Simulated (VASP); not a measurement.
Wanted: the native input for a VASP 6.6.1 run.

```yaml
Task: relaxation of volume and atoms at fixed shape
Functional: LDA
Potentials_or_basis: VASP PAW LDA potentials, release 64 (Ir, Pt)
Cutoff: 500 eV
k_mesh: 10 × 10 × 10
Occupations: fermi-dirac, width 0.05 eV
Spin: no spin polarisation
Dipole_correction: no
Further_INCAR_settings: ALGO = Normal; EDIFF = 1e-07; IBRION = 2; EDIFFG = -0.01; NSW = 80; ISIF = 8
```

The structure of IrPt lies in POSCAR:

```
IrPt
1.0
    1.3924250000      0.8039170000      4.4996970000
   -1.3924250000      0.8039170000      4.4996970000
    0.0000000000     -1.6078340000      4.4996970000
Ir Pt
1 1
Direct
    0.0000000000      0.0000000000      0.0000000000
    0.5000000000      0.5000000000      0.5000000000
```

The input as run:

INCAR

```
SYSTEM = IrPt
ALGO     = Normal         ! electronic algorithm
EDIFF    = 1E-7           ! SCF threshold, eV
EDIFFG   = -0.01          ! ionic threshold
ENCUT    = 500            ! plane-wave cutoff, eV
GGA_COMPAT= .False.      
IBRION   = 2              ! ionic algorithm
ISIF     = 8              ! what is computed and relaxed
ISMEAR   = -1             ! smearing method
LASPH    = .True.         ! aspherical terms in the spheres
LCHARG   = .False.        ! write CHGCAR
LREAL    = .False.        ! projectors in reciprocal space
LWAVE    = .False.        ! write WAVECAR
NELM     = 120            ! most SCF steps
NELMIN   = 4            
NSW      = 80             ! ionic steps
PREC     = Accurate       ! precision mode
SIGMA    = 0.05           ! smearing width, eV
```

KPOINTS

```
k-points
0
Gamma
  10 10 10
  0 0 0
```

Potentials or basis: VASP PAW LDA potentials, release 64 (Ir, Pt).

Command:

```bash
$ cat potpaw_LDA.64/Ir/POTCAR potpaw_LDA.64/Pt/POTCAR > POTCAR
$ mpirun -np 1 vasp_std > vasp.out
```

It gave:

```json
{
  "Relaxed volume": "14.35 Å³/atom",
  "Relaxed cell": "a = 4.697 Å, b = 4.697 Å, c = 4.697 Å, α = 33.88°, β = 33.88°, γ = 33.88°",
  "Space group after relaxing (to 0.1 Å)": "R-3m (No. 166)",
  "Pressure after relaxing": "0.0 GPa",
  "Band gap on the k mesh": "zero (an odd number of electrons rules out a gap without spin polarisation)"
}
```

Caveat: spin-orbit coupling is left out, which moves the levels of the heavy elements.

Wall time 8.6 min on 1 thread of Intel(R) Xeon(R) Processor (Emerald Rapids), with other jobs on the host, peak memory 0.23 GiB.
